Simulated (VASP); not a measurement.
# CsLiCr2Te2S3 (Cm) in VASP: notebook

The runs below take CsLiCr2Te2S3 through single point, with PBE, revPBE.

Everything below comes from runs of VASP 6.6.1. Logs are shortened: lines on timing, memory, paths and dates and some standing lists are left out, and cuts for length are marked.

## 1. The cell of the first run

Symmetry: Cm, No. 8, monoclinic system. Conventional cell: a = 6.843 Å, b = 10.361 Å, c = 7.978 Å, α = 90.00°, β = 111.21°, γ = 90.00°. Within 4.7 Å of Cs (site symmetry m) lie 6 S at 3.58 to 4.55 Å and 2 Li at 4.01 to 4.44 Å and 6 Te at 4.15 to 4.36 Å and 6 Cr at 4.63 to 4.67 Å. Within 3.3 Å of Li (site symmetry m) lie 3 S at 2.42 to 2.56 Å and 2 Te at 3.02 Å and 4 Cr at 3.10 to 3.27 Å. Within 2.9 Å of Cr (site symmetry 1) lie 3 S at 2.20 to 2.25 Å and 1 Te at 2.51 Å. Within 3.3 Å of Te (site symmetry 1) lie 1 Cr at 2.51 Å and 1 Li at 3.02 Å and 1 Te at 3.20 Å. Within 3.0 Å of S (site symmetry 1) lie 2 Cr at 2.24 to 2.25 Å and 1 Li at 2.56 Å. S (site symmetry m) has 2 Cr at 2.20 Å and 1 Li at 2.42 Å within 2.9 Å.

## 2. Single point, PBE, collinear spin, ferromagnetic start

File INCAR:

```
SYSTEM = CsLiCr2Te2S3
  ALGO = Normal
  EDIFF = 1E-7
  ENCUT = 520
  GGA = PE
  ISIF = 2
  ISMEAR = -1
  ISPIN = 2
  LASPH = .TRUE.
  LCHARG = .FALSE.
  LMAXMIX = 4
  LORBIT = 11
  LREAL = .FALSE.
  LWAVE = .FALSE.
  MAGMOM = 0 0 3 3 0 0 0 0 0
  NBANDS = 47
  NELM = 150
  PREC = Accurate
  SIGMA = 0.05
```

File KPOINTS:

```
k-points
0
G
  3 3 3
  0 0 0
```

File POSCAR:

```
CsLiCr2Te2S3
1.0
    3.4216200000     -5.1806900000      0.0078400000
    3.4216200000      5.1806900000      0.0078400000
   -2.9041100000      0.0000000000      7.4309300000
Cs Li Cr Te S
1 1 2 2 3
Direct
    0.0937400000      0.0937400000      0.0085300000
    0.5887500000      0.5887500000      0.5533600000
    0.0564600000      0.4675500000      0.5579000000
    0.4675500000      0.0564600000      0.5579000000
    0.5648600000      0.8735700000      0.2903500000
    0.8735700000      0.5648600000      0.2903500000
    0.8115100000      0.3969700000      0.7334700000
    0.3969700000      0.8115100000      0.7334700000
    0.2140400000      0.2140400000      0.4837100000
```

Potentials or basis: VASP PAW PBE potentials, release 64 (Cs_sv, Li_sv, Cr_pv, Te, S).

Started as:

```bash
$ cat potpaw_PBE.64/Cs_sv/POTCAR potpaw_PBE.64/Li_sv/POTCAR potpaw_PBE.64/Cr_pv/POTCAR potpaw_PBE.64/Te/POTCAR potpaw_PBE.64/S/POTCAR > POTCAR
$ mpirun -np 1 vasp_std > vasp.out
```

OUTCAR:

```text
SYSTEM = CsLiCr2Te2S3
   EDIFF = 1E-7
   ENCUT = 520
   GGA = PE
   ISIF = 2
   ISMEAR = -1
   ISPIN = 2
   LASPH = .TRUE.
   LORBIT = 11
   LREAL = .FALSE.
   NELM = 150
   PREC = Accurate

 ion  position               nearest neighbor table
   1  0.094  0.094  0.009-
   2  0.589  0.589  0.553-   9 2.42   8 2.56   7 2.56   6 3.02   5 3.02
   3  0.056  0.468  0.558-   9 2.20   7 2.24   8 2.25   6 2.51
   4  0.468  0.056  0.558-   9 2.20   8 2.24   7 2.25   5 2.51
   5  0.565  0.874  0.290-   4 2.51   2 3.02   6 3.20
   6  0.874  0.565  0.290-   3 2.51   2 3.02   5 3.20
   7  0.812  0.397  0.733-   3 2.24   4 2.25   2 2.56
   8  0.397  0.812  0.733-   4 2.24   3 2.25   2 2.56
   9  0.214  0.214  0.484-   3 2.20   4 2.20   2 2.42

  LATTYP: Found a base centered monoclinic cell.
 ALAT       =     6.8432579639
 B/A-ratio  =     1.5141004555
 C/A-ratio  =     1.1658564481
 COS(beta)  =    -0.3618680181

  Lattice vectors:

 A1 = (   3.4216200000,  -5.1806900000,   0.0078400000)
 A2 = (   3.4216200000,   5.1806900000,   0.0078400000)
 A3 = (  -2.9041100000,   0.0000000000,   7.4309300000)

Analysis of symmetry for initial positions (statically):
=====================================================================
 Subroutine PRICEL returns:
 Original cell was already a primitive cell.

 Routine SETGRP: Setting up the symmetry group for a
 base centered monoclinic supercell.

 Subroutine GETGRP returns: Found  2 space group operations
 (whereof  2 operations were pure point group operations)
 out of a pool of  4 trial point group operations.

The static configuration has the point symmetry C_1h.

Analysis of symmetry for dynamics (positions and initial velocities):
=====================================================================
 Subroutine PRICEL returns:
 Original cell was already a primitive cell.

 Routine SETGRP: Setting up the symmetry group for a
 base centered monoclinic supercell.

 Subroutine GETGRP returns: Found  2 space group operations
 (whereof  2 operations were pure point group operations)
 out of a pool of  4 trial point group operations.

The dynamic configuration has the point symmetry C_1h.

Analysis of structural, dynamic, and magnetic symmetry:
[... 152 lines left out ...]
  ext. energy  EPLUGINS =         0.00000000
  ---------------------------------------------------
  free energy    TOTEN  =       -45.78438615 eV

  energy without entropy =      -45.75495103  energy(sigma->0) =      -45.76966859

 E-fermi :   3.1724     XC(G=0):  -8.3095

 val. band max:        3.1093054423   @ k =  -0.3333  -0.3333   0.3333
 cond. band min:       3.2153326030   @ k =  -0.3333  -0.0000   0.3333
 fundamental gap:      0.1060271606
 Fermi energy:         3.1723820825

 spin component 1

 k-point     1 :       0.0000    0.0000    0.0000
  band No.  band energies     occupation
      1     -42.8768      1.00000
      2     -41.2026      1.00000
      3     -41.1948      1.00000
      4     -41.1770      1.00000
      5     -41.1718      1.00000
      6     -41.0707      1.00000
[... 469 lines left out ...]
     44       7.9259      0.00000
     45       8.3483      0.00000
 Fermi energy:         3.1723820825

 spin component 2

 k-point     1 :       0.0000    0.0000    0.0000
  band No.  band energies     occupation
      1     -42.8749      1.00000
      2     -38.8845      1.00000
      3     -38.8819      1.00000
      4     -38.8474      1.00000
      5     -38.8442      1.00000
      6     -38.8075      1.00000
[... 469 lines left out ...]
     44       8.0034      0.00000
     45       8.4031      0.00000
 [bands above 45 left out]

------------------------ aborting loop because EDIFF is reached ----------------------------------------

  FORCE on cell =-STRESS in cart. coord.  units (eV):
  Direction    XX          YY          ZZ          XY          YZ          ZX
  --------------------------------------------------------------------------------------
  -------------------------------------------------------------------------------------
  Total       -0.0065027     -0.1575525      0.0805296      0.0000000      0.0000000      0.0804547
  in kB       -0.0395116     -0.9573146      0.4893109      0.0000000      0.0000000      0.4888557
  external PRESSURE =      -0.1691718 kB  Pullay stress =       0.0000000 kB

 VOLUME and BASIS-vectors are now :
 -----------------------------------------------------------------------------
  energy-cutoff  :      520.00
  volume of cell :      263.68
      direct lattice vectors                 reciprocal lattice vectors
     3.421620000 -5.180690000  0.007840000     0.145998873 -0.096512241  0.057058374
     3.421620000  5.180690000  0.007840000     0.145998873  0.096512241  0.057058374
    -2.904110000  0.000000000  7.430930000    -0.000308072  0.000000000  0.134452259

 POSITION                                       TOTAL-FORCE (eV/Angst)
 -----------------------------------------------------------------------------------
      0.61671      0.00000      0.06486         0.004964     -0.000000     -0.003991
      2.42194      0.00000      4.12121        -0.002180     -0.000000      0.003641
      0.17276      2.12973      4.14982         0.031614     -0.019933      0.017262
      0.17276     -2.12973      4.14982         0.031614      0.019933      0.017262
      4.07855      1.59933      2.16885        -0.020783     -0.040796     -0.015606
      4.07855     -1.59933      2.16885        -0.020783      0.040796     -0.015606
      2.00488     -2.14760      5.45984        -0.007066     -0.003771      0.002631
      2.00488      2.14760      5.45984        -0.007066      0.003771      0.002631
      0.05998      0.00000      3.59777        -0.010316     -0.000000     -0.008223
 -----------------------------------------------------------------------------------
    total drift:                                0.000151      0.000000     -0.000168

  FREE ENERGIE OF THE ION-ELECTRON SYSTEM (eV)
  ---------------------------------------------------
  free  energy   TOTEN  =       -45.7843861527 eV

  energy  without entropy=      -45.7549510344  energy(sigma->0) =      -45.76966859

 total charge

# of ion       s       p       d       tot
------------------------------------------
    1        1.831   4.705   0.024   6.560
    2        2.014   0.048   0.000   2.062
    3        0.333   6.279   4.179  10.791
    4        0.333   6.279   4.179  10.791
    5        1.391   1.959   0.027   3.377
    6        1.391   1.959   0.027   3.377
    7        1.340   2.390   0.000   3.731
    8        1.340   2.390   0.000   3.731
    9        1.342   2.413   0.000   3.755
--------------------------------------------------
tot         11.317  28.422   8.434  48.173

 magnetization (x)

# of ion       s       p       d       tot
------------------------------------------
    1       -0.000  -0.001   0.000  -0.001
    2        0.001  -0.000   0.000   0.001
    3        0.027   0.020   2.223   2.270
    4        0.027   0.020   2.223   2.270
    5       -0.006  -0.183   0.003  -0.186
    6       -0.006  -0.183   0.003  -0.186
    7       -0.003  -0.080   0.000  -0.083
    8       -0.003  -0.080   0.000  -0.083
    9        0.002  -0.083   0.000  -0.081
--------------------------------------------------
tot          0.038  -0.569   4.452   3.921
```

Wall time 5.6 min (1 thread of Intel Xeon Platinum 8124M at 3.00GHz (Skylake/Cascade Lake), shared host); peak memory 0.6 GiB.

Results:

```
Free energy                                           : -45.7844 eV
Largest force                                         : 0.048 eV/Å
Band gap on the k mesh                                : zero (filled and empty bands overlap)
Net moment                                            : 4.01 μB per cell
Site moments                                          : Cs -0.00; Li +0.00; Cr +2.27; Te -0.19; S -0.08 μB
Valence electrons inside the program's atomic spheres : Cs 6.56; Li 2.06; Cr 10.79; Te 3.38; S 3.73, 3.75 (each value once)
```

Forces on the atoms (eV/Å):
```
Cs   0.005  0.000 -0.004
Li  -0.002  0.000  0.004
Cr   0.032 -0.020  0.017
Cr   0.032  0.020  0.017
Te  -0.021 -0.041 -0.016
Te  -0.021  0.041 -0.016
S   -0.007 -0.004  0.003
S   -0.007  0.004  0.003
S   -0.010  0.000 -0.008
```

Caveat: the k points lie up to 0.39 Å⁻¹ apart; the cutoff is under 1.25 times the usual one of these potentials, so pressure, stress and relaxed cells hold a basis-set (Pulay) error; spin-orbit coupling is left out, which moves the levels of the heavy elements; the run started ferromagnetic, and an antiferromagnetic order may lie lower in energy.

## 3. Single point, PBE, collinear spin, ferromagnetic start

File INCAR:

```
PREC = Accurate ; ENCUT = 520
EDIFF = 1E-6 ; ISMEAR = -1
SIGMA = 0.05 ; LREAL = False
LASPH = True ; NELM = 150
ALGO = Normal ; ISIF = 2
LWAVE = False ; LCHARG = True
ISPIN = 2 ; MAGMOM = 0 0 3 3 0 0 0 0 0
LORBIT = 11 ; LMAXMIX = 4
GGA = PE ; LELF = True
LVHAR = True ; NBANDS = 47
```

File KPOINTS:

```
Automatic mesh
0
Gamma
  3 3 3
```

POSCAR is that of step 2.

Potentials or basis: VASP PAW PBE potentials, release 64 (Cs_sv, Li_sv, Cr_pv, Te, S).

Started as:

```bash
$ cat potpaw_PBE.64/Cs_sv/POTCAR potpaw_PBE.64/Li_sv/POTCAR potpaw_PBE.64/Cr_pv/POTCAR potpaw_PBE.64/Te/POTCAR potpaw_PBE.64/S/POTCAR > POTCAR
$ mpirun -np 1 vasp_std > vasp.out
```

Run time: 5.1 min. Hardware: 1 thread of Intel Xeon Platinum 8124M at 3.00GHz (Skylake/Cascade Lake), shared host; peak memory 0.6 GiB.

Results (log left out):

- Free energy: -45.7844 eV
- Largest force: 0.048 eV/Å
- Band gap on the k mesh: zero (filled and empty bands overlap)
- Net moment: 4.01 μB per cell
- Site moments: Cs -0.00; Li +0.00; Cr +2.27; Te -0.19; S -0.08 μB
- Valence electrons inside the program's atomic spheres: Cs 6.56; Li 2.06; Cr 10.79; Te 3.38; S 3.73, 3.75 (each value once)

Forces in eV/Å, atoms in the order of the input:
```
Cs   0.005  0.000 -0.004
Li  -0.002  0.000  0.004
Cr   0.032 -0.020  0.017
Cr   0.032  0.020  0.017
Te  -0.021 -0.041 -0.016
Te  -0.021  0.041 -0.016
S   -0.007 -0.004  0.003
S   -0.007  0.004  0.003
S   -0.010  0.000 -0.008
```

Levels at points of the mesh, in eV from the Fermi level:
Spin up:
```
           k point  band 33  band 34  band 35  band 36  band 37  band 38
(0.00, 0.00, 0.00)    -0.79    -0.41    -0.39    -0.24     0.22     0.74
```
Spin down:
```
           k point  band 27  band 28  band 29  band 30  band 31  band 32  band 33  band 34  band 35  band 36
(0.00, 0.00, 0.00)    -2.20    -1.97    -1.73    -0.72    -0.59     0.68     0.84     1.03     1.08     1.49
```

Caveat: the k points lie up to 0.39 Å⁻¹ apart; the cutoff is under 1.25 times the usual one of these potentials, so pressure, stress and relaxed cells hold a basis-set (Pulay) error; spin-orbit coupling is left out, which moves the levels of the heavy elements; the run started ferromagnetic, and an antiferromagnetic order may lie lower in energy. With open d or f shells a metallic result of PBE can be an artefact of self-interaction; +U or a hybrid may open a gap.

## 4. Single point, revPBE, collinear spin, ferromagnetic start

This run uses another cell than the first one, of 32.18 Å³/atom.

File INCAR:

```
PREC = Accurate
ENCUT = 520
EDIFF = 1E-7
ISMEAR = -1
SIGMA = 0.05
LREAL = F
LASPH = T
NELM = 150
ALGO = Normal
ISIF = 2
LWAVE = F
LCHARG = T
ISPIN = 2
MAGMOM = 0 0 3 3 0 0 0 0 0
LORBIT = 11
LMAXMIX = 4
GGA = RE
LELF = T
LVHAR = T
NBANDS = 47
```

File KPOINTS:

```
Automatic mesh
0
Gamma
  4 4 3
```

File POSCAR:

```
CsLiCr2Te2S3
1.0
    3.5315006576     -5.2058218728     -0.0016273427
    3.5315006576      5.2058218728     -0.0016273427
   -3.0189545130      0.0000000000      7.8770530673
Cs Li Cr Te S
1 1 2 2 3
Direct
    0.0911107494      0.0911107494      0.0200379697
    0.5871730014      0.5871730014      0.5529774796
    0.0607407024      0.4709188276      0.5570745377
    0.4709188276      0.0607407024      0.5570745377
    0.5649956300      0.8712810027      0.3023734053
    0.8712810027      0.5649956300      0.3023734053
    0.8113295174      0.3900719356      0.7192451185
    0.3900719356      0.8113295174      0.7192451185
    0.2198286334      0.2198286334      0.4786384279
```

Started as:

```bash
$ cat potpaw_PBE.64/Cs_sv/POTCAR potpaw_PBE.64/Li_sv/POTCAR potpaw_PBE.64/Cr_pv/POTCAR potpaw_PBE.64/Te/POTCAR potpaw_PBE.64/S/POTCAR > POTCAR
$ mpirun -np 1 vasp_std > vasp.out
```

It took 13 min on 1 thread of Intel Xeon (Emerald Rapids), shared host; peak memory 0.74 GiB.

Results (log left out):

```
Free energy                                           : -43.6136 eV
Largest force                                         : 0.010 eV/Å
Band gap on the k mesh                                : zero (filled and empty bands overlap)
Net moment                                            : 4.03 μB per cell
Site moments                                          : Cs -0.00; Li +0.00; Cr +2.39; Te -0.23; S -0.10 μB
Valence electrons inside the program's atomic spheres : Cs 6.58; Li 2.05; Cr 10.74; Te 3.38; S 3.74, 3.76 (each value once)
```

Forces in eV/Å, atoms in the order of the input:
```
Cs   0.000  0.000 -0.004
Li  -0.002  0.000  0.002
Cr   0.003 -0.001  0.000
Cr   0.003  0.001  0.000
Te   0.000 -0.009  0.002
Te   0.000  0.009  0.002
S   -0.001  0.002 -0.004
S   -0.001 -0.002 -0.004
S   -0.002  0.000  0.005
```

Levels at points of the mesh, in eV from the Fermi level:
Spin up:
| k point | band 32 | band 33 | band 34 | band 35 | band 36 | band 37 | band 38 | band 39 |
| --- | --- | --- | --- | --- | --- | --- | --- | --- |
| (0.00, 0.00, 0.00) | -1.17 | -0.77 | -0.46 | -0.36 | -0.24 | 0.21 | 0.65 | 1.01 |
| (0.50, 0.00, 0.00) | -1.07 | -0.84 | -0.23 | -0.05 | 0.26 | 0.44 | 0.78 | 0.91 |
| (0.50, 0.50, 0.00) | -0.64 | -0.56 | -0.52 | -0.04 | 0.47 | 0.49 | 0.79 | 0.97 |
Spin down:
```csv
k point,band 28,band 29,band 30,band 31,band 32,band 33,band 34,band 35
"(0.00, 0.00, 0.00)",-1.96,-1.68,-0.72,-0.57,0.81,1.00,1.19,1.29
"(0.50, 0.00, 0.00)",-1.68,-1.45,-1.00,-0.15,0.81,0.92,1.26,1.43
"(0.50, 0.50, 0.00)",-1.80,-1.46,-0.65,-0.16,1.02,1.05,1.21,1.46
```

Caveat: the cutoff is under 1.25 times the usual one of these potentials, so pressure, stress and relaxed cells hold a basis-set (Pulay) error; the PAW data sets were made with another functional, which shifts forces and pressure a little; spin-orbit coupling is left out, which moves the levels of the heavy elements; the run started ferromagnetic, and an antiferromagnetic order may lie lower in energy. With open d or f shells a metallic result of revPBE can be an artefact of self-interaction; +U or a hybrid may open a gap.

The gap in the log of VASP goes by the Fermi energy; the results here count the filled bands.